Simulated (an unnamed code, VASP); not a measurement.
**One calculation of SnO2, two programs**

Contents of POSCAR:

```
SnO2
1.0
    0.0000000000      2.5334669712      2.5334669712
    2.5334669712      0.0000000000      2.5334669712
    2.5334669712      2.5334669712      0.0000000000
Sn O
1 2
Direct
    0.0000000000      0.0000000000      0.0000000000
    0.2500000000      0.2500000000      0.2500000000
    0.7500000000      0.7500000000      0.7500000000
```

File INCAR.step1:

```
PREC     = Accurate       # precision mode
ENCUT    = 520            # plane-wave cutoff, eV
EDIFF    = 1E-5           # SCF threshold, eV
ISMEAR   = 0              # smearing method
SIGMA    = 0.01           # smearing width, eV
LREAL    = F              # projectors in reciprocal space
LASPH    = T              # aspherical terms in the spheres
NELM     = 60             # most SCF steps
ALGO     = Normal         # electronic algorithm
ISIF     = 2              # what is computed and relaxed
LWAVE    = T              # write WAVECAR
NBANDS   = 20             # bands
GGA      = PE             # functional
```

INCAR.step2

```
PREC     = Accurate       # precision mode
ENCUT    = 520            # plane-wave cutoff, eV
EDIFF    = 1E-6           # SCF threshold, eV
ISMEAR   = 0              # smearing method
SIGMA    = 0.01           # smearing width, eV
LREAL    = F              # projectors in reciprocal space
LASPH    = T              # aspherical terms in the spheres
NELM     = 60             # most SCF steps
ALGO     = Normal         # electronic algorithm
ISIF     = 2              # what is computed and relaxed
LWAVE    = F              # write WAVECAR
LCHARG   = T              # write CHGCAR
GGA      = PE             # functional
LHFCALC  = T              # exact exchange
HFSCREEN = 0.2079         # screening, 1/A
PRECFOCK = Normal       
LELF     = T              # ELF
LVHAR    = T            
NBANDS   = 20             # bands
ISTART   = 1
```

Contents of KPOINTS:

```
regular mesh
0
Gamma
  6 6 6
```

Input for the unnamed code:

```yaml
crystal:
  lattice:
    - [0.0, 2.5334669712, 2.5334669712]
    - [2.5334669712, 0.0, 2.5334669712]
    - [2.5334669712, 2.5334669712, 0.0]
  atoms:
    - { symbol: Sn, position: [0.0, 0.0, 0.0] }
    - { symbol: O, position: [0.25, 0.25, 0.25] }
    - { symbol: O, position: [0.75, 0.75, 0.75] }
kpoints:
  mp_grid: { grid: [6, 6, 6] }
  band_path:
    path:
      - [0.0, 0.0, 0.0]
      - [0.5, 0.0, 0.5]
      - [0.625, 0.25, 0.625]
      - [0.375, 0.375, 0.75]
      - [0.5, 0.5, 0.5]
      - [0.5, 0.25, 0.75]
    npoints: 1
hamiltonian:
  xc: hse06
scf:
  occupations: { method: fixed }
  n_extra_bands: 4
output:
  forces: true
  stress: true
  eigenvalues: true
```

Alike in both runs: task single point; functional HSE06; k mesh 6 × 6 × 6; no spin polarisation.

|  | VASP | unnamed code |
| --- | --- | --- |
| version | VASP 6.6.1 | unnamed code |
| potentials or method | VASP PAW PBE potentials, release 64 (Sn_d, O) | plane waves, PAW |
| plane-wave cutoff (eV) | 520 | 420 |
| occupations | gaussian, width 0.01 eV | fixed |
| valence electrons in the cell | 26 | 26 |

|  | VASP | unnamed code | unnamed code less VASP |
| --- | --- | --- | --- |
| gap on the k mesh at the Fermi level (eV) | 1.69 | 1.71 | +0.013 |
| pressure (GPa) | -1.8 | -2.7 | -0.89 |

The unnamed code's warnings: stress exchange threshold loose, stress scf threshold loose.
